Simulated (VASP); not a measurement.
# Zr2S3: single point with PBE

The system is Zr2S3.

```
Zr S
1.0
     4.85032    0.39200    0.61249
     1.93608    6.39883    0.92003
     0.79062    0.21076    3.36789
Zr S
2 3
Direct
  0.21765 0.50911 0.93572
  0.96137 0.11751 0.75960
  0.38490 0.09881 0.05739
  0.69059 0.42925 0.23932
  0.97694 0.80245 0.40950
```

```yaml
Program: VASP 6.6.1
Task: single point
Functional: PBE
Potentials_or_basis: VASP PAW PBE potentials, release 64 (Zr_sv, S)
Cutoff: 520 eV
k_mesh: 4 × 4 × 4
Occupations: gaussian, width 0.1 eV
Spin: no spin polarisation
Dipole_correction: no
Further_INCAR_settings: ALGO = Normal; EDIFF = 1e-06; NBANDS = 29
```

```
Pressure               : 0.0 GPa
Largest force          : 0.014 eV/Å
Band gap on the k mesh : zero (band 21 reaches 7.88 eV, above the bottom of band 22 at 7.84 eV)
```

Forces in eV/Å, atoms in the order of the input:
```
Zr  -0.007  0.007  0.000
Zr   0.010  0.009 -0.004
S   -0.002 -0.014  0.003
S   -0.007 -0.009  0.005
S    0.006  0.008 -0.004
```

Stress tensor (GPa, compression positive):
```
0.04 0.00 0.10
0.00 0.04 0.05
0.10 0.05 0.05
```

Levels at points of the mesh, in eV from the Fermi level:
```csv
k point,band 19,band 20,band 21,band 22,band 23,band 24
"(0.00, 0.00, 0.00)",-2.30,-1.94,-0.85,0.52,1.14,1.57
"(0.50, 0.00, 0.00)",-2.05,-1.99,-0.54,-0.10,1.11,1.73
"(0.00, 0.50, 0.00)",-2.74,-2.40,-0.99,0.92,1.83,2.09
"(0.50, 0.50, 0.00)",-2.16,-2.01,-1.02,0.79,1.15,1.64
"(0.00, 0.00, 0.50)",-2.78,-1.60,-0.67,0.94,1.82,2.50
"(0.50, 0.00, 0.50)",-3.03,-2.14,-0.09,0.82,2.33,2.48
"(0.00, 0.50, 0.50)",-3.03,-2.14,-0.10,0.82,2.34,2.48
"(0.50, 0.50, 0.50)",-2.79,-1.60,-0.67,0.94,1.82,2.50
```

Wall time 86 s on 1 thread of Intel(R) Xeon(R) Platinum 8259CL CPU @ 2.50GHz (Skylake/Cascade Lake), with other jobs on the host, peak memory 0.26 GiB.

Caveat: the k points lie up to 0.49 Å⁻¹ apart.
